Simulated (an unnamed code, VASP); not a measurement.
**TaO: VASP beside the unnamed code**

POSCAR

```
TaO
1.0
    3.0661100000      0.0000000000      0.0000000000
   -1.5330600000      2.6553300000      0.0000000000
    0.0000000000      0.0000000000      3.8550200000
Ta O
1 1
Direct
    0.0000000000      0.0000000000      0.5000000000
    0.0000000000      0.0000000000      0.0000000000
```

The input INCAR.step1:

```
PREC     = Accurate       # precision mode
ENCUT    = 520            # plane-wave cutoff, eV
EDIFF    = 1E-5           # SCF threshold, eV
ISMEAR   = -1             # smearing method
SIGMA    = 0.05           # smearing width, eV
LREAL    = F              # projectors in reciprocal space
LASPH    = T              # aspherical terms in the spheres
NELM     = 80             # most SCF steps
ALGO     = Normal         # electronic algorithm
ISIF     = 2              # what is computed and relaxed
LWAVE    = T              # write WAVECAR
LCHARG   = F              # write CHGCAR
GGA      = PE             # functional
NBANDS   = 16             # bands
```

The input INCAR.step2:

```
PREC     = Accurate       # precision mode
ENCUT    = 520            # plane-wave cutoff, eV
EDIFF    = 1E-7           # SCF threshold, eV
ISMEAR   = -1             # smearing method
SIGMA    = 0.05           # smearing width, eV
LREAL    = F              # projectors in reciprocal space
LASPH    = T              # aspherical terms in the spheres
NELM     = 80             # most SCF steps
ALGO     = Normal         # electronic algorithm
ISIF     = 2              # what is computed and relaxed
LWAVE    = F              # write WAVECAR
LCHARG   = F              # write CHGCAR
GGA      = PE             # functional
LHFCALC  = T              # exact exchange
AEXX     = 0.25           # exact-exchange fraction
PRECFOCK = Normal       
ISTART   = 1            
NBANDS   = 16             # bands
```

KPOINTS

```
Automatic mesh
0
Gamma
  5 5 4
```

input

```
crystal:
  lattice:
    - [3.06611, 0.0, 0.0]
    - [-1.53306, 2.65533, 0.0]
    - [0.0, 0.0, 3.85502]
  atoms:
    - { symbol: Ta, position: [0.0, 0.0, 0.5] }
    - { symbol: O, position: [0.0, 0.0, 0.0] }
hamiltonian:
  xc: pbe0
  pseudopotentials: { kind: paw }
kpoints:
  mp_grid: { grid: [5, 5, 4] }
scf:
  occupations: { method: fermi_dirac, width: 0.05 }
output:
  forces: true
  stress: true
  eigenvalues: true
  write_density: true
  write_potential: true
  elf: true
  volumetric_format: npy
```

Alike in both runs: task single point; functional PBE0; k mesh 5 × 5 × 4; occupations fermi-dirac, width 0.05 eV; no spin polarisation.

```csv
,VASP,unnamed code
version,VASP 6.6.1,unnamed code
potentials or method,"VASP PAW PBE potentials, release 64 (Ta_pv, O)",unnamed-code PAW
plane-wave cutoff (eV),520,420
valence electrons in the cell,17,19
```

```tsv
	VASP	unnamed code	unnamed code less VASP
gap on the k mesh at the Fermi level (eV)	none	none	-
pressure (GPa)	-5.6	-5.2	+0.39
traceless stress, the component that is largest in VASP (GPa)	-5.93	-6.62	-0.688
```

A gap of «none» marks a metal or a gap that the smearing closes. VASP's potentials hold 17 valence electrons a cell and the unnamed code's 19, so a difference there can come from the potentials and not from the codes.

The k mesh is coarse, so the values compare programs but aren't converged. Neither program's run includes spin-orbit coupling.

How long it took:

- unnamed code: 16 s of wall time on 1 NVIDIA H100 GPU, with 2 threads of an AMD EPYC 7R13 (Zen 3).

Each run was timed once on a host shared with other jobs, which can slow it. A run may also have computed things that aren't shown. The unnamed code was a development build.
